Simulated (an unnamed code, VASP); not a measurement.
Two plane-wave programs on B5As4

Contents of INCAR:

```
  PREC = Accurate
  ENCUT = 520
  EDIFF = 1E-6
  ISMEAR = 0
  SIGMA = 0.05
  LREAL = F
  LASPH = T
  NELM = 80
  ALGO = Normal
  ISIF = 2
  LWAVE = F
  LCHARG = F
  LDIPOL = T
  IDIPOL = 3
  DIPOL = 0.5 0.5 0.500
  GGA = PS
  NBANDS = 28
```

The input KPOINTS:

```
Automatic mesh
0
Gamma
  8 8 1
```

POSCAR

```
B5As4
1.0
    3.3713973180      0.0000000000      0.0000000000
    0.0000000000      3.3713973180      0.0000000000
    0.0000000000      0.0000000000     24.5357516225
B As
5 4
Direct
    0.5000000000      0.5000000000      0.3056763907
    0.0000000000      0.0000000000      0.4028381954
    0.5000000000      0.5000000000      0.5000000000
    0.0000000000      0.0000000000      0.5971618046
    0.5000000000      0.5000000000      0.6943236093
    0.5000000000      0.0000000000      0.3542572931
    0.0000000000      0.5000000000      0.4514190977
    0.5000000000      0.0000000000      0.5485809023
    0.0000000000      0.5000000000      0.6457427069
```

Input for the unnamed code:

```yaml
crystal:
  lattice:
    - [3.371397318, 0.0, 0.0]
    - [0.0, 3.371397318, 0.0]
    - [0.0, 0.0, 24.5357516225]
  atoms:
    - { symbol: B, position: [0.5, 0.5, 0.3056763907] }
    - { symbol: As, position: [0.5, 0.0, 0.3542572931] }
    - { symbol: B, position: [0.0, 0.0, 0.4028381954] }
    - { symbol: As, position: [0.0, 0.5, 0.4514190977] }
    - { symbol: B, position: [0.5, 0.5, 0.5] }
    - { symbol: As, position: [0.5, 0.0, 0.5485809023] }
    - { symbol: B, position: [0.0, 0.0, 0.5971618046] }
    - { symbol: As, position: [0.0, 0.5, 0.6457427069] }
    - { symbol: B, position: [0.5, 0.5, 0.6943236093] }
basis:
  ecutwfc: 420
kpoints:
  mp_grid: { grid: [8, 8, 1] }
hamiltonian:
  xc: pbesol
scf:
  occupations: { method: gaussian, width: 0.05 }
  mixing: { preconditioner: none, beta: 0.7 }
  max_iter: 87
output:
  forces: true
  stress: true
  eigenvalues: true
efield:
  axis: 3
  dipole_correction: true
  ramp_width: 0.04
```

Alike in both runs: task single point; functional PBEsol; k mesh 8 × 8 × 1; occupations gaussian, width 0.05 eV; no spin polarisation.

|  | VASP | unnamed code |
| --- | --- | --- |
| version | VASP 6.6.1 | unnamed code |
| potentials or method | VASP PAW PBE potentials, release 64 (B, As) | scalar-relativistic, plane waves, PAW |
| plane-wave cutoff (eV) | 520 | 420 |
| valence electrons in the cell | 35 | 75 |

```tsv
	VASP	unnamed code	unnamed code less VASP
gap on the k mesh at the Fermi level (eV)	none	none	-
rms of the force components (eV/Å)	0.510	0.517	+0.0074
```

VASP's potentials were made for PBE, not for PBEsol. A gap of «none» marks a metal or a gap that the smearing closes. VASP's potentials hold 35 valence electrons a cell and the unnamed code's 75, so a difference there can come from the potentials and not from the codes.

Run times:

|  | unnamed code | VASP |
| --- | --- | --- |
| wall time | 68 s | not given |
| run on | 1 thread | 1 core |
| processor | Intel Xeon at 2.5 GHz (Skylake/Cascade Lake) | Intel Xeon 6975P-C (Granite Rapids) |
| launch command | `dft run input.yaml --threads 1 --pin off --max-ram 2560MiB --backend cpu --events-out ev --progress --plain --runs-dir out` | `mpirun -np 1 vasp_std > vasp.out` |

Each run was timed once on a host shared with other jobs, which can slow it. A run may also have computed things that aren't shown. The unnamed code was a development build. These times show the scale of the cost.
